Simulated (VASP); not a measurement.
Write the native input for VASP 6.6.1 that does the following.

```yaml
Task: single point
Functional: PBE
Potentials_or_basis: VASP PAW PBE potentials, release 64 (Cd, S, O)
Cutoff: 600 eV
k_mesh: 3 × 3 × 2
Occupations: gaussian, width 0.15 eV
Spin: no spin polarisation
Dipole_correction: no
Further_INCAR_settings: ALGO = Normal; EDIFF = 1e-06; NBANDS = 36
```

The structure of Cd3SO2 lies in POSCAR:

```
Cd3SO2
1.0
    2.7060267400     -4.1553674336      0.0000000000
    2.7060267400      4.1553674336      0.0000000000
    0.0000000000      0.0000000000      6.4517097026
Cd S O
3 1 2
Direct
    0.0000000000      0.5000000000      0.5000000000
    0.5000000000      0.0000000000      0.5000000000
    0.0000000000      0.0000000000      0.0000000000
    0.5000000000      0.5000000000      0.0000000000
    0.6413529233      0.6413529233      0.5000000000
    0.3586470767      0.3586470767      0.5000000000
```

The cell was generated, and may not be a known phase.

The input as run:

INCAR

```
PREC = Accurate
ENCUT = 600
EDIFF = 1E-6
ISMEAR = 0
SIGMA = 0.15
LREAL = F
LASPH = T
NELM = 120
ALGO = Normal
ISIF = 2
LWAVE = F
LCHARG = T
GGA = PE
LELF = T
LVHAR = T
NBANDS = 36
GGA_COMPAT = F
```

KPOINTS

```
regular mesh
0
Gamma
  3 3 2
```

Potentials or basis: VASP PAW PBE potentials, release 64 (Cd, S, O).

Run with:

```console
$ cat potpaw_PBE.64/Cd/POTCAR potpaw_PBE.64/S/POTCAR potpaw_PBE.64/O/POTCAR > POTCAR
$ mpirun -np 1 vasp_std > vasp.out
```

Results of the run:

```yaml
Pressure: 0.4 GPa
Largest_force: 0.036 eV/Å
Band_gap_on_the_k_mesh: zero (bands 27 and 28 overlap by 0.07 eV)
```

Caveat: the k points lie up to 0.49 Å⁻¹ apart; semilocal functionals underestimate gaps, and a narrow one can read as zero.

It took 67 s on 1 thread of Intel(R) Xeon(R) Processor (Emerald Rapids), on a shared host, peak memory 0.29 GiB.
